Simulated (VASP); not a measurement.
# Ru (P6_3/mmc) in VASP: settings compared

The runs below take Ru through single point, with HF, B3LYP.

Everything below comes from runs of VASP 6.6.1. Logs are shortened: lines on timing, memory, paths and dates and some standing lists are left out, and cuts for length are marked.

## Step 1: The cell of the first run

It takes space group P6_3/mmc (No. 194, hexagonal). The conventional cell has a = 2.706 Å, b = 2.706 Å, c = 4.282 Å, α = 90.00°, β = 90.00°, γ = 120.00°. Within 3.5 Å of Ru (site symmetry -6m2) lie 12 Ru at 2.65 to 2.71 Å.

## Step 2: Single point, HF

File POSCAR:

```
Ru
1.0
    2.7058000000      0.0000000000      0.0000000000
   -1.3529000000      2.3432915376      0.0000000000
    0.0000000000      0.0000000000      4.2819000000
Ru
2
Direct
    0.6666666667      0.3333333333      0.7500000000
    0.3333333333      0.6666666667      0.2500000000
```

File INCAR.step1:

```
ALGO = Normal
EDIFF = 1E-5
ENCUT = 520
GGA = PE
ISIF = 2
ISMEAR = -1
LASPH = T
LCHARG = F
LREAL = F
LWAVE = T
NBANDS = 21
NELM = 100
PREC = Accurate
SIGMA = 0.05
```

File INCAR.step2:

```
AEXX = 1.0
AGGAC = 0.0
ALDAC = 0.0
ALGO = Normal
EDIFF = 1E-6
ENCUT = 520
GGA = PE
ISIF = 2
ISMEAR = -1
ISTART = 1
LASPH = T
LCHARG = F
LHFCALC = T
LREAL = F
LWAVE = F
NBANDS = 21
NELM = 100
PREC = Accurate
PRECFOCK = Normal
SIGMA = 0.05
```

File KPOINTS:

```
k-points
0
Gamma
  6 6 3
```

Potentials or basis: VASP PAW PBE potentials, release 64 (Ru_pv).

The run is started by

```bash
$ cat potpaw_PBE.64/Ru_pv/POTCAR > POTCAR
$ cp INCAR.step1 INCAR
$ mpirun -np 1 vasp_std > vasp.out
$ cp INCAR.step2 INCAR
$ mpirun -np 1 vasp_std > vasp.out
```

OUTCAR:

```text
AEXX = 1.0
   EDIFF = 1E-6
   ENCUT = 520
   GGA = PE
   ISIF = 2
   ISMEAR = -1
   ISTART = 1
   LASPH = T
   LHFCALC = T
   LREAL = F
   NELM = 100
   PREC = Accurate
   PRECFOCK = Normal

 ion  position               nearest neighbor table
   1  0.667  0.333  0.750-   2 2.65   2 2.65   2 2.65   2 2.65   2 2.65   2 2.65
   2  0.333  0.667  0.250-   1 2.65   1 2.65   1 2.65   1 2.65   1 2.65   1 2.65

  LATTYP: Found a hexagonal cell.
 ALAT       =     2.7058000000
 C/A-ratio  =     1.5824894671

  Lattice vectors:

 A1 = (   2.7058000000,   0.0000000000,   0.0000000000)
 A2 = (  -1.3529000000,   2.3432915376,   0.0000000000)
 A3 = (   0.0000000000,   0.0000000000,   4.2819000000)

Analysis of symmetry for initial positions (statically):
=====================================================================
 Subroutine PRICEL returns:
 Original cell was already a primitive cell.

 Routine SETGRP: Setting up the symmetry group for a
 hexagonal supercell.

 Subroutine GETGRP returns: Found 24 space group operations
 (whereof 12 operations were pure point group operations)
 out of a pool of 24 trial point group operations.

The static configuration has the point symmetry D_3d.
 The point group associated with its full space group is D_6h.

Analysis of symmetry for dynamics (positions and initial velocities):
=====================================================================
 Subroutine PRICEL returns:
 Original cell was already a primitive cell.

 Routine SETGRP: Setting up the symmetry group for a
 hexagonal supercell.

 Subroutine GETGRP returns: Found 24 space group operations
 (whereof 12 operations were pure point group operations)
 out of a pool of 24 trial point group operations.

The dynamic configuration has the point symmetry D_3d.
 The point group associated with its full space group is D_6h.

 Subroutine INISYM returns: Found 24 space group operations
 (whereof 12 operations are pure point group operations),
 and found     1 'primitive' translations

----------------------------------------------------------------------------------------

                                     Primitive cell

  volume of cell :      27.1493

  direct lattice vectors                    reciprocal lattice vectors
     2.705800000  0.000000000  0.000000000     0.369576465  0.213375072  0.000000000
    -1.352900000  2.343291538  0.000000000     0.000000000  0.426750144  0.000000000
     0.000000000  0.000000000  4.281900000     0.000000000  0.000000000  0.233541185

  length of vectors
     2.705800000  2.705800000  4.281900000     0.426750144  0.426750144  0.233541185

  position of ions in fractional coordinates (direct lattice)
     0.666666667  0.333333333  0.750000000
     0.333333333  0.666666667  0.250000000

  ion indices of the primitive-cell ions
   primitive index   ion index
                 1           1
                 2           2

----------------------------------------------------------------------------------------

 KPOINTS: k-points

Automatic generation of k-mesh.
 Grid dimensions read from file:
 generate k-points for:    6    6    3

 Generating k-lattice:

  Cartesian coordinates                     Fractional coordinates (reciprocal lattice)
     0.061596078  0.035562512  0.000000000     0.166666667  0.000000000  0.000000000
     0.000000000  0.071125024  0.000000000     0.000000000  0.166666667  0.000000000
     0.000000000  0.000000000  0.077847062     0.000000000  0.000000000  0.333333333

  Length of vectors
     0.071125024  0.071125024  0.077847062

  Shift w.r.t. Gamma in fractional coordinates (k-lattice)
     0.000000000  0.000000000  0.000000000

 Subroutine IBZKPT returns following result:
 ===========================================

 Found     14 irreducible k-points:

 Following reciprocal coordinates:
            Coordinates               Weight
  0.000000  0.000000  0.000000      1.000000
  0.166667  0.000000  0.000000      6.000000
  0.333333  0.000000  0.000000      6.000000
  0.500000  0.000000  0.000000      3.000000
  0.166667  0.166667  0.000000      6.000000
  0.333333  0.166667  0.000000     12.000000
  0.333333  0.333333  0.000000      2.000000
  0.000000  0.000000  0.333333      2.000000
  0.166667  0.000000  0.333333     12.000000
  0.333333  0.000000  0.333333     12.000000
  0.500000  0.000000  0.333333      6.000000
  0.166667  0.166667  0.333333     12.000000
  0.333333  0.166667  0.333333     24.000000
  0.333333  0.333333  0.333333      4.000000
   k-points           NKPTS =     14   k-points in BZ     NKDIM =    108   number of bands    NBANDS=     21
   number of dos      NEDOS =    301   number of ions     NIONS =      2
   total plane-waves  NPLWV =  12800
   dimension x,y,z NGX =    20 NGY =   20 NGZ =   32
   dimension x,y,z NGXF=    40 NGYF=   40 NGZF=   64
   ions per type =               2
   NGX,Y,Z   is equivalent  to a cutoff of  12.29, 12.29, 12.42 a.u.
   NGXF,Y,Z  is equivalent  to a cutoff of  24.58, 24.58, 24.85 a.u.
 SYSTEM =  unknown system
   PREC   = accura    normal or accurate (medium, high low for compatibility)
   ISTART =      1    job   : 0-new  1-cont  2-samecut
   ICHARG =      0    charge: 1-file 2-atom 10-const
   ISPIN  =      1    spin polarized calculation?
   LNONCOLLINEAR =      F non collinear calculations
   LSORBIT =      F    spin-orbit coupling
   LASPH  =      T    aspherical Exc in radial PAW
   ENCUT  =  520.0 eV  38.22 Ry    6.18 a.u.   5.03  5.03  7.96*2*pi/ulx,y,z
   NELM   =    100;   NELMIN=  2; NELMDL=  0     # of ELM steps
   EDIFF  = 0.1E-05   stopping-criterion for ELM
   LREAL  =      F    real-space projection
   EDIFFG = 0.1E-04   stopping-criterion for IOM
   NSW    =      0    number of steps for IOM
   IBRION =     -1    ionic relax: 0-MD 1-quasi-New 2-CG
   NFREE  =      0    steps in history (QN), initial steepest desc. (CG)
   ISIF   =      2    stress and relaxation
   ISYM   =      3    0-nonsym 1-usesym 2-fastsym
   POTIM  = 0.5000    time-step for ionic-motion
   TEBEG  =    0.0;   TEEND  =   0.0 temperature during run
   PSTRESS=    0.0 pullay stress
   NELECT =      28.0000    total number of electrons
   NUPDOWN=      -1.0000    fix difference up-down
   EMIN   =  10.00;   EMAX   =-10.00  energy-range for DOS
   EFERMI =   0.00;   METHOD = LEGACY
   ISMEAR =    -1;   SIGMA  =   0.05  broadening in eV -4-tet -1-fermi 0-gaus
   EFERMI_NEDOS =   21; number of points for ismear=-14 and -15
   IALGO  =     38    algorithm
   IMIX   =      1    mixing-type and parameters
     AMIX     =   0.40;   BMIX     =  1.00
     AMIX_MAG =   1.60;   BMIX_MAG =  1.00
  volume/ion in A,a.u.               =      13.57        91.61
  Fermi-wavevector in a.u.,A,eV,Ry     =   1.654022  3.125649 37.222674  2.735789
  Thomas-Fermi vector in A             =   2.742361
   LORBIT       =      0    0 simple, 1 ext, 2 COOP (PROOUT), +10 PAW based schemes
   GGA     = PE    functional components
   LHFCALC =     T    Hartree Fock is set to
   PRECFOCK=normal    Normal, Fast or Accurate (Low or Medium for compatibility)
   ENCUT4O =  -1.0   cutoff for four orbital integrals eV
   NKREDX  =     1    reduce k-point grid by
   NKREDY  =     1    reduce k-point grid by
   NKREDZ  =     1    reduce k-point grid by
   AEXX    =    1.0000 exact exchange contribution
   HFSCREEN=    0.0000 screening length (either q_TF or 0.3 A-1)
   HFSCREENC=   0.0000 screening length for correlation (either q_TF or 0.3 A-1)
   ENCUTFOCK=  -1.0 apply spherical cutoff to Coloumb kernel
   IVDW    =     0    specifies the selected vdW correction
   LEPSILON=     F    determine dielectric tensor
   LRPA    =     F    only Hartree local field effects (RPA)
 non-spin polarized calculation
  energy-cutoff  :      520.00
  volume of cell :       27.15
 maximum number of plane-waves:       756
 NGX is ok and might be reduce to    20

 number of electron      28.0000008 magnetization

 Free energy of the ion-electron system (eV)
  ---------------------------------------------------
  ext. energy  EPLUGINS =         0.00000000
  ---------------------------------------------------
  free energy    TOTEN  =       -34.42045672 eV

  energy without entropy =      -34.42045669  energy(sigma->0) =      -34.42045670

 E-fermi :  13.1429     XC(G=0):   0.0000

 val. band max:       12.3652849950   @ k =   0.1667   0.1667   0.0000
 cond. band min:      13.9204169725   @ k =   0.5000   0.0000   0.3333
 fundamental gap:      1.5551319774
 Fermi energy:        13.1428638628

 k-point     1 :       0.0000    0.0000    0.0000
  band No.  band energies     occupation
      1     -44.5538      2.00000
      2     -43.0030      2.00000
      3     -43.0030      2.00000
      4     -42.7079      2.00000
      5     -42.7079      2.00000
      6     -42.6448      2.00000
[... 13 lines left out ...]
     20      34.5514      0.00000
     21      38.3103      0.00000

 k-point     2 :       0.1667    0.0000    0.0000
  band No.  band energies     occupation
      1     -44.3925      2.00000
      2     -43.3185      2.00000
      3     -43.1057      2.00000
      4     -43.0378      2.00000
      5     -42.7555      2.00000
      6     -42.7323      2.00000
[... 13 lines left out ...]
     20      36.0687      0.00000
     21      39.4577      0.00000

 k-point     3 :       0.3333    0.0000    0.0000
  band No.  band energies     occupation
      1     -44.0217      2.00000
      2     -43.9416      2.00000
      3     -43.6540      2.00000
      4     -43.3066      2.00000
      5     -42.9636      2.00000
      6     -42.8595      2.00000
[... 13 lines left out ...]
     20      31.3392      0.00000
     21      35.1851      0.00000
[... 217 lines left out ...]
 k-point    13 :       0.3333    0.1667    0.3333
  band No.  band energies     occupation
      1     -44.2732      2.00000
      2     -44.1279      2.00000
      3     -43.5435      2.00000
      4     -43.3243      2.00000
      5     -43.1615      2.00000
      6     -42.9709      2.00000
[... 13 lines left out ...]
     20      32.6479      0.00000
     21      33.2895      0.00000

 k-point    14 :       0.3333    0.3333    0.3333
  band No.  band energies     occupation
      1     -44.0759      2.00000
      2     -44.0759      2.00000
      3     -43.8844      2.00000
      4     -43.5783      2.00000
      5     -43.0549      2.00000
      6     -43.0549      2.00000
[... 13 lines left out ...]
     20      32.0425      0.00000
     21      32.0440      0.00000

------------------------ aborting loop because EDIFF is reached ----------------------------------------

  FORCE on cell =-STRESS in cart. coord.  units (eV):
  Direction    XX          YY          ZZ          XY          YZ          ZX
  --------------------------------------------------------------------------------------
  -------------------------------------------------------------------------------------
  Total       -1.5166669     -1.5166669     -4.0231838      0.0000000      0.0000000      0.0000000
  in kB      -89.5039623    -89.5039623   -237.4225244      0.0000000      0.0000000      0.0000000
  external PRESSURE =    -138.8101497 kB  Pullay stress =       0.0000000 kB

 VOLUME and BASIS-vectors are now :
 -----------------------------------------------------------------------------
  energy-cutoff  :      520.00
  volume of cell :       27.15
      direct lattice vectors                 reciprocal lattice vectors
     2.705800000  0.000000000  0.000000000     0.369576465  0.213375072  0.000000000
    -1.352900000  2.343291538  0.000000000     0.000000000  0.426750144  0.000000000
     0.000000000  0.000000000  4.281900000     0.000000000  0.000000000  0.233541185

 POSITION                                       TOTAL-FORCE (eV/Angst)
 -----------------------------------------------------------------------------------
      1.35290      0.78110      3.21143         0.000000      0.000000     -0.000000
     -0.00000      1.56219      1.07048        -0.000000     -0.000000      0.000000
 -----------------------------------------------------------------------------------
    total drift:                               -0.000000      0.000000     -0.000000

  FREE ENERGIE OF THE ION-ELECTRON SYSTEM (eV)
  ---------------------------------------------------
  free  energy   TOTEN  =       -34.4204567192 eV

  energy  without entropy=      -34.4204566868  energy(sigma->0) =      -34.42045670
```

It took 35 min on 1 thread of Intel Xeon Platinum 8559C (Emerald Rapids), shared host; peak memory 0.15 GiB.

Results:

```yaml
Free_energy: -34.4205 eV
Pressure: -13.9 GPa
Band_gap_on_the_k_mesh: zero (bands 14 and 15 overlap by 8.98 eV)
```

Caveat: the k points lie up to 0.49 Å⁻¹ apart, too coarse for converged energies and pressures of a metal; the PAW data sets were made with another functional, which shifts forces and pressure a little.

## Step 3: Single point, B3LYP

POSCAR is that of step 2.

File INCAR.step1:

```
SYSTEM = Ru
PREC = Accurate
ENCUT = 420
EDIFF = 1E-5
ISMEAR = -1
SIGMA = 0.05
LREAL = .False.
LASPH = .True.
NELM = 120
ALGO = Normal
ISIF = 2
LWAVE = .True.
LCHARG = .False.
GGA = PE
NBANDS = 23
GGA_COMPAT = .False.
```

File INCAR.step2:

```
SYSTEM = Ru
PREC = Accurate
ENCUT = 420
EDIFF = 1E-6
ISMEAR = -1
SIGMA = 0.05
LREAL = .False.
LASPH = .True.
NELM = 120
ALGO = Normal
ISIF = 2
LWAVE = .False.
LCHARG = .False.
GGA = B3
LHFCALC = .True.
AEXX = 0.2
AGGAX = 0.72
AGGAC = 0.81
ALDAC = 0.19
PRECFOCK = Normal
ISTART = 1
NBANDS = 23
GGA_COMPAT = .False.
```

File KPOINTS:

```
Automatic mesh
0
Gamma
  6 6 3
  0 0 0
```

Potentials or basis: VASP PAW PBE potentials, release 64 (Ru_sv).

The run is started by

```bash
$ cat potpaw_PBE.64/Ru_sv/POTCAR > POTCAR
$ cp INCAR.step1 INCAR
$ mpirun -np 1 vasp_std > vasp.out
$ cp INCAR.step2 INCAR
$ mpirun -np 1 vasp_std > vasp.out
```

Wall time 10 min (1 thread of Intel Xeon 6975P-C (Granite Rapids), shared host); peak memory 0.13 GiB.

Results (log left out):

| Property | Result |
| --- | --- |
| Free energy | -20.4024 eV |
| Pressure | 5.0 GPa |
| Band gap on the k mesh | zero (bands 16 and 17 overlap by 4.23 eV) |

Stress tensor (GPa, compression positive):
```
 7.86  0.00  0.00
 0.00  7.86  0.00
 0.00  0.00 -0.71
```

Levels at points of the mesh, in eV from the Fermi level:
```tsv
k point	band 14	band 15	band 16	band 17	band 18	band 19
(0.00, 0.00, 0.00)	-2.61	-2.61	-2.06	-2.06	1.65	1.65
(0.50, 0.00, 0.00)	-2.06	-2.02	1.99	2.44	2.45	5.01
```

Caveat: the k points lie up to 0.49 Å⁻¹ apart, too coarse for converged energies and pressures of a metal; the PAW data sets were made with another functional, which shifts forces and pressure a little.

The gap in the log of VASP goes by the Fermi energy; the results here count the filled bands.